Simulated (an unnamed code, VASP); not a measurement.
CsBr: VASP beside the unnamed code

File INCAR:

```
SYSTEM = CsBr
PREC = Accurate
ENCUT = 500
EDIFF = 1E-6
ISMEAR = -1
SIGMA = 0.02
LREAL = .FALSE.
LASPH = .TRUE.
NELM = 120
ALGO = Normal
ISIF = 2
LWAVE = .FALSE.
LCHARG = .TRUE.
GGA = PE
LELF = .TRUE.
LVHAR = .TRUE.
NBANDS = 15
GGA_COMPAT = .FALSE.
```

KPOINTS

```
regular mesh
0
G
  6 6 6
  0 0 0
```

Contents of POSCAR:

```
CsBr
1.0
    0.0000000000      3.6569615781      3.6569615781
    3.6569615781      0.0000000000      3.6569615781
    3.6569615781      3.6569615781      0.0000000000
Cs Br
1 1
Direct
    0.0000000000      0.0000000000      0.0000000000
    0.5000000000      0.5000000000      0.5000000000
```

Input for the unnamed code:

```yaml
crystal:
  lattice:
    - [0.0, 3.6569615781, 3.6569615781]
    - [3.6569615781, 0.0, 3.6569615781]
    - [3.6569615781, 3.6569615781, 0.0]
  atoms:
    - { symbol: Cs, position: [0.0, 0.0, 0.0] }
    - { symbol: Br, position: [0.5, 0.5, 0.5] }
kpoints:
  mp_grid: { grid: [6, 6, 6] }
  band_path:
    path:
      - [0.0, 0.0, 0.0]
      - [0.5, 0.0, 0.5]
      - [0.625, 0.25, 0.625]
      - [0.375, 0.375, 0.75]
      - [0.5, 0.5, 0.5]
      - [0.5, 0.25, 0.75]
    npoints: 1
hamiltonian:
  xc: pbe
scf:
  occupations: { method: fermi_dirac, width: 0.02 }
  n_extra_bands: 4
output:
  forces: true
  stress: true
  eigenvalues: true
```

Alike in both runs: task single point; functional PBE; k mesh 6 × 6 × 6; occupations fermi-dirac, width 0.02 eV; no spin polarisation.

|  | VASP | unnamed code |
| --- | --- | --- |
| version | VASP 6.6.1 | unnamed code |
| potentials or method | VASP PAW PBE potentials, release 64 (Cs_sv, Br) | plane waves, PAW |
| plane-wave cutoff (eV) | 500 | 420 |
| valence electrons in the cell | 16 | 16 |

```csv
,VASP,unnamed code,unnamed code less VASP
gap on the k mesh at the Fermi level (eV),4.34,4.35,+0.011
pressure (GPa),0.4,0.4,-0.02
```

Neither program's run includes spin-orbit coupling.

Run times:

|  | VASP | unnamed code |
| --- | --- | --- |
| wall time | not given | 5 s |
| run on | 1 core | 2 threads |
| processor | Intel Xeon 8259CL | not recorded |
| launch command | `mpirun -np 1 vasp_std > vasp.out` | `dft run input.yaml --threads 2 --pin off --max-ram 2211MiB --backend cpu --events-out ev --progress --plain --runs-dir out` |

Each time is that of a single run on a shared host, so it is rough. A run may also have computed things that aren't shown. The unnamed code was a development build.
